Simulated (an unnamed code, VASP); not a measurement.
# Si2As in VASP and in the unnamed code

INCAR

```
  ALGO = Normal
  EDIFF = 1E-6
  EDIFFG = -0.04
  ENCUT = 600
  GGA = PE
  IBRION = 2
  ISIF = 3
  ISMEAR = 0
  LASPH = T
  LCHARG = F
  LREAL = F
  LWAVE = F
  NELM = 60
  NSW = 90
  PREC = Accurate
  SIGMA = 0.1
```

File KPOINTS:

```
k-points
0
Gamma
  6 4 4
```

Contents of POSCAR:

```
Si2As
1.0
    3.5864030888      0.0000000000      0.0000000000
    0.0000000000      5.8146046588      0.0000000000
    0.0000000000      0.0000000000      5.0635254779
Si As
4 2
Direct
    0.0000000000      0.8090000000      0.3610000000
    0.0000000000      0.1910000000      0.3610000000
    0.5000000000      0.3090000000      0.6390000000
    0.5000000000      0.6910000000      0.6390000000
    0.0000000000      0.0000000000      0.8492000000
    0.5000000000      0.5000000000      0.1508000000
```

Input for the unnamed code:

```yaml
crystal:
  lattice:
    - [3.5864030888, 0.0, 0.0]
    - [0.0, 5.8146046588, 0.0]
    - [0.0, 0.0, 5.0635254779]
  atoms:
    - { symbol: Si, position: [0.0, 0.809, 0.361] }
    - { symbol: Si, position: [0.0, 0.191, 0.361] }
    - { symbol: Si, position: [0.5, 0.309, 0.639] }
    - { symbol: Si, position: [0.5, 0.691, 0.639] }
    - { symbol: As, position: [0.0, 0.0, 0.8492] }
    - { symbol: As, position: [0.5, 0.5, 0.1508] }
basis:
  ecutwfc: 420
kpoints:
  mp_grid: { grid: [6, 4, 4] }
hamiltonian:
  xc: pbe
scf:
  occupations: { method: gaussian, width: 0.1 }
  lower_state_search: "off"
output:
  forces: true
  stress: true
  eigenvalues: true
relax:
  adjacent_minimum: "off"
  f_tol: 0.04
  max_steps: 70
  cell: { stress_tol: 0.4 }
```

Alike in both runs: task relaxation of cell and atoms; functional PBE; k mesh 6 × 4 × 4; occupations gaussian, width 0.1 eV; no spin polarisation.

```csv
,VASP,unnamed code
version,VASP 6.6.1,unnamed code
potentials or method,"VASP PAW PBE potentials, release 64 (Si, As)","scalar-relativistic, plane waves, PAW"
plane-wave cutoff (eV),600,420
valence electrons in the cell,26,46
```

The unnamed code gave:

```
gap on the k mesh at the Fermi level, each at its own relaxed structure (eV)  : none
relaxed volume (Å³/atom)                                                      : 21.70
relaxed length of the cell vector where the two differ most in proportion (Å) : 7.139
```

Task: Which values does VASP return?

Result: gap on the k mesh at the Fermi level, each at its own relaxed structure (eV): none; relaxed volume (Å³/atom): 21.64; relaxed length of the cell vector where the two differ most in proportion (Å): 7.125.

A gap of «none» marks a metal or a gap that the smearing closes. VASP's potentials hold 26 valence electrons a cell and the unnamed code's 46, so a difference there can come from the potentials and not from the codes.

Noted on VASP's run: the volume moved by over 15 %.

How long it took:

- unnamed code: 180 s of wall time on 1 thread of an Arm Neoverse V1, started by `dft run input.yaml --threads 1 --pin off --max-ram 2560MiB --backend cpu --events-out ev --progress --plain --runs-dir out`.

Each run was timed once on a host shared with other jobs, which can slow it. The unnamed code's time covers its whole relaxation, of 20 steps. The unnamed code was a development build. These times show the scale of the cost.
